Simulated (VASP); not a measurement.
# TiO2 (C2/c) in VASP: notebook, part 2 of 2

VASP 6.6.1. The steps go on from the part before.

### Step 4. Single point, LDA

File INCAR:

```
SYSTEM = TiO2
PREC = Accurate
ENCUT = 520
EDIFF = 1E-6
ISMEAR = 0
SIGMA = 0.02
LREAL = .False.
LASPH = .True.
NELM = 100
ALGO = Normal
ISIF = 2
LWAVE = .False.
LCHARG = .True.
LELF = .True.
LVHAR = .True.
NBANDS = 60
```

File KPOINTS:

```
Automatic mesh
0
Gamma
  6 6 6
  0 0 0
```

File POSCAR:

```
TiO2
1.0
    5.2880834838      0.0000000000      0.0000000000
    0.0000000000      5.2879688442      0.0000000000
   -2.6897712342      0.0000000000      4.7282720145
Ti O
4 8
Direct
    0.5000000000      0.3770186472      0.2500000000
    0.5000000000      0.6229813528      0.7500000000
    0.0000000000      0.8770186472      0.2500000000
    0.0000000000      0.1229813528      0.7500000000
    0.2072079704      0.8730765192      0.6658837354
    0.7927920296      0.1269234808      0.3341162646
    0.7927920296      0.8730765192      0.8341162646
    0.2072079704      0.1269234808      0.1658837354
    0.7072079704      0.3730765192      0.6658837354
    0.2927920296      0.6269234808      0.3341162646
    0.2927920296      0.3730765192      0.8341162646
    0.7072079704      0.6269234808      0.1658837354
```

Potentials or basis: VASP PAW LDA potentials, release 64 (Ti_sv, O).

Command:

```sh
$ cat potpaw_LDA.64/Ti_sv/POTCAR potpaw_LDA.64/O/POTCAR > POTCAR
$ mpirun -np 1 vasp_std > vasp.out
```

OUTCAR:

```text
SYSTEM = TiO2
   PREC = Accurate
   ENCUT = 520
   EDIFF = 1E-6
   ISMEAR = 0
   LREAL = .False.
   LASPH = .True.
   NELM = 100
   ISIF = 2

 ion  position               nearest neighbor table
   1  0.500  0.377  0.250-  10 1.91  12 1.91   6 1.91   8 1.91  11 1.97   9 1.97
   2  0.500  0.623  0.750-   9 1.91  11 1.91   5 1.91   7 1.91  10 1.97  12 1.97
   3  0.000  0.877  0.250-   6 1.91   8 1.91  10 1.91  12 1.91   7 1.97   5 1.97
   4  0.000  0.123  0.750-   5 1.91   7 1.91   9 1.91  11 1.91   6 1.97   8 1.97
   5  0.207  0.873  0.666-   4 1.91   2 1.91   3 1.97
   6  0.793  0.127  0.334-   3 1.91   1 1.91   4 1.97
   7  0.793  0.873  0.834-   4 1.91   2 1.91   3 1.97
   8  0.207  0.127  0.166-   3 1.91   1 1.91   4 1.97
   9  0.707  0.373  0.666-   2 1.91   4 1.91   1 1.97
  10  0.293  0.627  0.334-   1 1.91   3 1.91   2 1.97
  11  0.293  0.373  0.834-   2 1.91   4 1.91   1 1.97
  12  0.707  0.627  0.166-   1 1.91   3 1.91   2 1.97

  LATTYP: Found a simple monoclinic cell.
 ALAT       =     5.2880834838
 B/A-ratio  =     0.9999783211
 C/A-ratio  =     1.0202491930
 COS(beta)  =    -0.4816003325

  Lattice vectors:

 A1 = (   5.2880834838,   0.0000000000,   0.0000000000)
 A2 = (   0.0000000000,  -5.2879688442,   0.0000000000)
 A3 = (  -2.5983122496,   0.0000000000,  -4.7282720145)

Analysis of symmetry for initial positions (statically):
=====================================================================
 Subroutine PRICEL returns following result:

  LATTYP: Found a base centered monoclinic cell.
 ALAT       =     5.2880834838
 B/A-ratio  =     0.9999783211
 C/A-ratio  =     1.0202491930
 COS(beta)  =    -0.4816003325

  Lattice vectors:

 A1 = (  -2.6440417419,   2.6439844221,   0.0000000000)
 A2 = (  -2.6440417419,  -2.6439844221,   0.0000000000)
 A3 = (   2.5983122496,   0.0000000000,   4.7282720145)

   2 primitive cells build up your supercell.
[... 172 lines left out ...]
   AEXX    =    0.0000 exact exchange contribution
   IVDW    =     0    specifies the selected vdW correction
   LEPSILON=     F    determine dielectric tensor
   LRPA    =     F    only Hartree local field effects (RPA)
 non-spin polarized calculation
 Gauss-broadening in eV      SIGMA  =   0.02
  energy-cutoff  :      520.00
  volume of cell :      132.22
 maximum number of plane-waves:      3578
   NGX = 19   NGY = 19   NGZ = 21

 number of electron      95.9999987 magnetization

 Free energy of the ion-electron system (eV)
  ---------------------------------------------------
  ext. energy  EPLUGINS =         0.00000000
  ---------------------------------------------------
  free energy    TOTEN  =      -117.66799258 eV

  energy without entropy =     -117.66799258  energy(sigma->0) =     -117.66799258

 E-fermi :   3.5416     XC(G=0): -11.4962

 val. band max:        3.3804564247   @ k =   0.0000   0.1667   0.0000
 cond. band min:       5.4451010943   @ k =   0.0000   0.0000   0.0000
 fundamental gap:      2.0646446696
 Fermi energy:         3.5415838755

 k-point     1 :       0.0000    0.0000    0.0000
  band No.  band energies     occupation
      1     -52.1681      2.00000
      2     -52.1254      2.00000
      3     -52.1253      2.00000
      4     -52.0943      2.00000
      5     -29.0955      2.00000
      6     -29.0509      2.00000
[... 1501 lines left out ...]
     59       8.1894      0.00000
     60       8.2527      0.00000

 [... further k-points ...]

------------------------ aborting loop because EDIFF is reached ----------------------------------------

  FORCE on cell =-STRESS in cart. coord.  units (eV):
  Direction    XX          YY          ZZ          XY          YZ          ZX
  --------------------------------------------------------------------------------------
  -------------------------------------------------------------------------------------
  Total        1.0695736      1.0779302      1.0588761      0.0000000      0.0000000      0.3756511
  in kB       12.9607938     13.0620569     12.8311645      0.0000000      0.0000000      4.5520353
  external PRESSURE =      12.9513384 kB  Pullay stress =       0.0000000 kB

 VOLUME and BASIS-vectors are now :
 -----------------------------------------------------------------------------
  energy-cutoff  :      520.00
  volume of cell :      132.22
      direct lattice vectors                 reciprocal lattice vectors
     5.288083484  0.000000000  0.000000000     0.189104428  0.000000000  0.107575801
     0.000000000  5.287968844  0.000000000     0.000000000  0.189108527  0.000000000
    -2.689771234  0.000000000  4.728272014     0.000000000  0.000000000  0.211493754

 POSITION                                       TOTAL-FORCE (eV/Angst)
 -----------------------------------------------------------------------------------
      1.97160      1.99366      1.18207         0.000000      0.005599     -0.000000
      0.62671      3.29431      3.54620        -0.000000     -0.005599     -0.000000
     -0.67244      4.63765      1.18207         0.000000      0.005599     -0.000000
     -2.01733      0.65032      3.54620         0.000000     -0.005599     -0.000000
     -0.69534      4.61680      3.14848        -0.001737      0.000359      0.033840
      3.29365      0.67117      1.57979         0.001737     -0.000359     -0.033840
      1.94877      4.61680      3.94393         0.001737      0.000359     -0.033840
      0.64954      0.67117      0.78434        -0.001737     -0.000359      0.033840
      1.94870      1.97282      3.14848        -0.001737      0.000359      0.033840
      0.64961      3.31515      1.57979         0.001737     -0.000359     -0.033840
     -0.69527      1.97282      3.94393         0.001737      0.000359     -0.033840
      3.29359      3.31515      0.78434        -0.001737     -0.000359      0.033840
 -----------------------------------------------------------------------------------
    total drift:                               -0.000000      0.000000      0.000000

  FREE ENERGIE OF THE ION-ELECTRON SYSTEM (eV)
  ---------------------------------------------------
  free  energy   TOTEN  =      -117.6679925789 eV

  energy  without entropy=     -117.6679925789  energy(sigma->0) =     -117.66799258
```

Wall time 8.1 min (1 thread of Intel Xeon Platinum 8488C (Sapphire Rapids), shared host); peak memory 0.5 GiB.

Results:

| Quantity | Value |
| --- | --- |
| Free energy | -117.6680 eV |
| Pressure | 1.3 GPa |
| Largest force | 0.034 eV/Å |
| Band gap on the k mesh | 2.06 eV |

Forces in eV/Å, atoms in the order of the input:
```
Ti   0.000  0.006  0.000
Ti   0.000 -0.006  0.000
Ti   0.000  0.006  0.000
Ti   0.000 -0.006  0.000
O   -0.002  0.000  0.034
O    0.002  0.000 -0.034
O    0.002  0.000 -0.034
O   -0.002  0.000  0.034
O   -0.002  0.000  0.034
O    0.002  0.000 -0.034
O    0.002  0.000 -0.034
O   -0.002  0.000  0.034
```

Levels at points of the mesh, in eV from the valence-band top:
| k point | band 44 | band 45 | band 46 | band 47 | band 48 | band 49 | band 50 | band 51 | band 52 | band 53 |
| --- | --- | --- | --- | --- | --- | --- | --- | --- | --- | --- |
| (0.00, 0.00, 0.00) | -0.77 | -0.51 | -0.51 | -0.05 | -0.04 | 2.06 | 2.86 | 3.38 | 3.41 | 3.87 |
| (0.50, 0.00, 0.00) | -0.96 | -0.79 | -0.79 | -0.29 | -0.29 | 3.02 | 3.02 | 3.36 | 3.36 | 3.43 |
| (0.00, 0.50, 0.00) | -1.01 | -0.62 | -0.62 | -0.26 | -0.26 | 2.99 | 2.99 | 3.19 | 3.19 | 3.59 |
| (0.50, 0.50, 0.00) | -1.03 | -0.82 | -0.82 | -0.66 | -0.66 | 3.27 | 3.27 | 3.63 | 3.63 | 3.65 |
| (0.00, 0.00, 0.50) | -1.29 | -0.12 | -0.12 | -0.05 | -0.05 | 2.45 | 2.45 | 3.40 | 3.40 | 3.86 |
| (0.50, 0.00, 0.50) | -0.95 | -0.76 | -0.76 | -0.28 | -0.28 | 2.98 | 2.98 | 3.35 | 3.35 | 3.45 |
| (0.00, 0.50, 0.50) | -1.30 | -0.43 | -0.43 | -0.43 | -0.43 | 3.14 | 3.14 | 3.14 | 3.14 | 3.61 |
| (0.50, 0.50, 0.50) | -1.04 | -0.82 | -0.82 | -0.66 | -0.66 | 3.29 | 3.29 | 3.63 | 3.63 | 3.64 |

### Step 5. Single point, LDA (shear of c along a, cell held: +2.0 %, then relaxed in part)

File INCAR:

```
ALGO     = Normal         # electronic algorithm
EDIFF    = 1E-6           # SCF threshold, eV
ENCUT    = 520            # plane-wave cutoff, eV
GGA      = CA             # functional
ISIF     = 2              # what is computed and relaxed
ISMEAR   = 0              # smearing method
LASPH    = True           # aspherical terms in the spheres
LCHARG   = True           # write CHGCAR
LELF     = True           # ELF
LREAL    = False          # projectors in reciprocal space
LVHAR    = True         
LWAVE    = False          # write WAVECAR
NBANDS   = 60             # bands
NELM     = 100            # most SCF steps
PREC     = Accurate       # precision mode
SIGMA    = 0.02           # smearing width, eV
```

File KPOINTS:

```
k-points
0
Gamma
  6 6 6
```

File POSCAR:

```
TiO2
1.0
    5.2880834838      0.0000000000      0.0000000000
    0.0000000000      5.2879688442      0.0000000000
   -2.5479230737      0.0000000000      4.7282720145
Ti O
4 8
Direct
    0.5000000000      0.3703538320      0.2500000000
    0.5000000000      0.6296461680      0.7500000000
    0.0000000000      0.8703538320      0.2500000000
    0.0000000000      0.1296461680      0.7500000000
    0.2093711267      0.8789917232      0.6657356202
    0.7906288733      0.1210082768      0.3342643798
    0.7906288733      0.8789917232      0.8342643798
    0.2093711267      0.1210082768      0.1657356202
    0.7093711267      0.3789917232      0.6657356202
    0.2906288733      0.6210082768      0.3342643798
    0.2906288733      0.3789917232      0.8342643798
    0.7093711267      0.6210082768      0.1657356202
```

Command:

```sh
$ cat potpaw_LDA.64/Ti_sv/POTCAR potpaw_LDA.64/O/POTCAR > POTCAR
$ mpirun -np 1 vasp_std > vasp.out
```

It took 18 min on 1 thread of Intel Xeon (Emerald Rapids), shared host; peak memory 0.51 GiB.

Results (log left out):

```yaml
Free_energy: -117.6620 eV
Pressure: 1.3 GPa
Largest_force: 0.033 eV/Å
Band_gap_on_the_k_mesh: 2.07 eV
```

Forces in eV/Å, atoms in the order of the input:
```
Ti   0.000  0.000  0.000
Ti   0.000  0.000  0.000
Ti   0.000  0.000  0.000
Ti   0.000  0.000  0.000
O   -0.001  0.003  0.033
O    0.001 -0.003 -0.033
O    0.001  0.003 -0.033
O   -0.001 -0.003  0.033
O   -0.001  0.003  0.033
O    0.001 -0.003 -0.033
O    0.001  0.003 -0.033
O   -0.001 -0.003  0.033
```

Stress tensor (GPa, compression positive):
```
 1.24  0.00 -0.92
 0.00  1.27  0.00
-0.92  0.00  1.26
```

Levels at points of the mesh, in eV from the valence-band top:
```
           k point  band 45  band 46  band 47  band 48  band 49  band 50  band 51  band 52
(0.00, 0.00, 0.00)    -0.51    -0.51    -0.05    -0.04     2.07     2.86     3.35     3.43
(0.50, 0.00, 0.00)    -0.74    -0.74    -0.27    -0.27     2.95     2.95     3.35     3.35
(0.00, 0.50, 0.00)    -0.62    -0.62    -0.26    -0.26     2.98     2.98     3.18     3.18
(0.50, 0.50, 0.00)    -0.82    -0.82    -0.66    -0.66     3.30     3.30     3.62     3.62
(0.00, 0.00, 0.50)    -0.12    -0.12    -0.05    -0.05     2.45     2.45     3.40     3.40
(0.50, 0.00, 0.50)    -0.80    -0.80    -0.29    -0.29     3.04     3.04     3.36     3.36
(0.00, 0.50, 0.50)    -0.43    -0.43    -0.43    -0.43     3.14     3.14     3.14     3.14
(0.50, 0.50, 0.50)    -0.83    -0.83    -0.66    -0.66     3.26     3.26     3.63     3.63
```

Caveat: the cell differs from its parent crystal (shear of c along a, cell held: +2.0 %, then relaxed in part). A k mesh can miss the band edges.

### Step 6. Overview

| task | cell | k mesh | cutoff (eV) | gap on the mesh (eV) | pressure (GPa) | largest force (eV/Å) |
| --- | --- | --- | --- | --- | --- | --- |
| single point | a = 3.724, b = 3.724, c = 5.321 Å, angles 110.5, 110.5, 90.0°, 6 atoms, atomic positions A | 8 × 8 × 6 | 520 | 2.04 | 7.5 | 0.05 |
| relaxation of shape and atoms at fixed volume | relaxed from a = 3.701, b = 3.701, c = 5.362 Å, angles 110.2, 110.2, 90.0°, 6 atoms, atomic positions B | 8 × 8 × 6 | 600 | 2.01 | 6.8 | 0.01 |
| single point | a = 5.288, b = 5.288, c = 5.440 Å, angles 90.0, 119.6, 90.0°, 12 atoms, atomic positions C | 6 × 6 × 6 | 520 | 2.06 | 1.3 | 0.03 |
| single point | a = 5.288, b = 5.288, c = 5.371 Å, angles 90.0, 118.3, 90.0°, 12 atoms, atomic positions D | 6 × 6 × 6 | 520 | 2.07 | 1.3 | 0.03 |

Alike in all rows: level LDA; potentials or basis VASP PAW LDA potentials, release 64 (Ti_sv, O); no spin polarisation; smearing gaussian 0.02 eV.

Caveats: the cell stands under pressure (at least some runs).

Absolute energies hang on the potentials; compare differences alone.
